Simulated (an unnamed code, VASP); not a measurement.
**Two plane-wave programs on ZnS**

INCAR

```
ALGO = Normal ; EDIFF = 1E-6
ENCUT = 520 ; GGA = CA
ISIF = 2 ; ISMEAR = 0
LASPH = T ; LCHARG = F
LREAL = F ; LWAVE = F
NBANDS = 26 ; NELM = 100
PREC = Accurate ; SIGMA = 0.01
```

KPOINTS

```
k-points
0
Gamma
  9 9 6
```

Contents of POSCAR:

```
ZnS
1.0
    3.7822379936      0.0000000000      0.0000000000
   -1.8911189968      3.2755141856      0.0000000000
    0.0000000000      0.0000000000      6.2081825480
Zn S
2 2
Direct
    0.3333333333      0.6666666667     -0.0373249410
    0.6666666667      0.3333333333      0.4626750590
    0.3333333333      0.6666666667      0.4123249410
    0.6666666667      0.3333333333      0.9123249410
```

Input for the unnamed code:

```yaml
crystal:
  lattice:
    - [3.7822379936, 0.0, 0.0]
    - [-1.8911189968, 3.2755141856, 0.0]
    - [0.0, 0.0, 6.208182548]
  atoms:
    - { symbol: Zn, position: [0.3333333333, 0.6666666667, -0.037324941] }
    - { symbol: Zn, position: [0.6666666667, 0.3333333333, 0.462675059] }
    - { symbol: S, position: [0.3333333333, 0.6666666667, 0.412324941] }
    - { symbol: S, position: [0.6666666667, 0.3333333333, 0.912324941] }
basis:
  ecutwfc: 420
  xc_grid: 2
kpoints:
  mp_grid: { grid: [9, 9, 6] }
hamiltonian:
  xc: lda
  pseudopotentials: { kind: paw, paw: { folder: soft_1 } }
scf:
  occupations: { method: fixed }
output:
  forces: true
  stress: true
  eigenvalues: true
  polarization: {}
```

Change from the starting cell: polar distortion scaled by 0.40.

Alike in both runs: task single point; functional LDA; k mesh 9 × 9 × 6; no spin polarisation.

```csv
,VASP,unnamed code
version,VASP 6.6.1,unnamed code
potentials or method,"VASP PAW LDA potentials, release 64 (Zn, S), cutoff 520 eV","scalar-relativistic, plane waves, PAW"
occupations,"gaussian, width 0.01 eV",fixed
valence electrons in the cell,36,36
```

|  | VASP | unnamed code | unnamed code less VASP |
| --- | --- | --- | --- |
| gap on the k mesh at the Fermi level (eV) | 2.37 | 2.34 | -0.034 |
| least direct gap on the mesh (eV) | 2.37 | 2.34 | -0.034 |
| pressure (GPa) | 1.7 | 1.4 | -0.26 |
| traceless stress, the component that is largest in VASP (GPa) | -4.94 | -4.75 | +0.195 |
| rms of the force components (eV/Å) | 0.419 | 0.414 | -0.0055 |

LDA's correlation is that of Perdew and Zunger in VASP and of Perdew and Wang (1992) in the unnamed code. Atom by atom the forces differ by 0.006 eV/Å (rms over components).

Cost of the runs:

- unnamed code: 17 s of wall time on 4 threads of an AMD EPYC (Zen 3), started by `dft run input.yaml --threads 4 --pin off --max-ram 10240MiB --backend cpu --events-out ev --progress --plain --runs-dir out`.

Each time is that of a single run on a host shared with other jobs, which can slow it. A time includes anything else that the run computed. The unnamed code was a development build.
